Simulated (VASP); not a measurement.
Write the native input for VASP 6.6.1 that does the following.

- Task: single point
- Functional: PBE
- Potentials or basis: VASP PAW PBE potentials, release 64 (Cu, Al)
- Cutoff: 600 eV
- k mesh: 13 × 13 × 13
- Occupations: fermi-dirac, width 0.1 eV
- Spin: no spin polarisation
- Dipole correction: no
- Further INCAR settings: ALGO = Normal; EDIFF = 1e-06; NBANDS = 14

The structure of AlCu (rocksalt type) lies in POSCAR:

```
AlCu
1.0
    0.0000000000      2.3436600371      2.3436600371
    2.3436600371      0.0000000000      2.3436600371
    2.3436600371      2.3436600371      0.0000000000
Cu Al
1 1
Direct
    0.0000000000      0.0000000000      0.0000000000
    0.5000000000      0.5000000000      0.5000000000
```

These files were run (other wordings do the same):

INCAR

```
SYSTEM = AlCu
PREC = Accurate
ENCUT = 600
EDIFF = 1E-6
ISMEAR = -1
SIGMA = 0.1
LREAL = .FALSE.
LASPH = .TRUE.
NELM = 120
ALGO = Normal
ISIF = 2
LWAVE = .FALSE.
LCHARG = .TRUE.
GGA = PE
LELF = .TRUE.
LVHAR = .TRUE.
NBANDS = 14
GGA_COMPAT = .FALSE.
```

KPOINTS

```
regular mesh
0
G
  13 13 13
  0 0 0
```

Potentials or basis: VASP PAW PBE potentials, release 64 (Cu, Al).

The run is started by

```bash
$ cat potpaw_PBE.64/Cu/POTCAR potpaw_PBE.64/Al/POTCAR > POTCAR
$ mpirun -np 1 vasp_std > vasp.out
```

It gave:

```json
{"Pressure": "29.4 GPa", "Band gap on the k mesh": "zero (bands 7 and 8 overlap by 8.17 eV)"}
```

Caveat: the cell stands under pressure.

It took 25 s on 1 thread of Intel Xeon 8481C (shared host), peak memory 0.18 GiB.
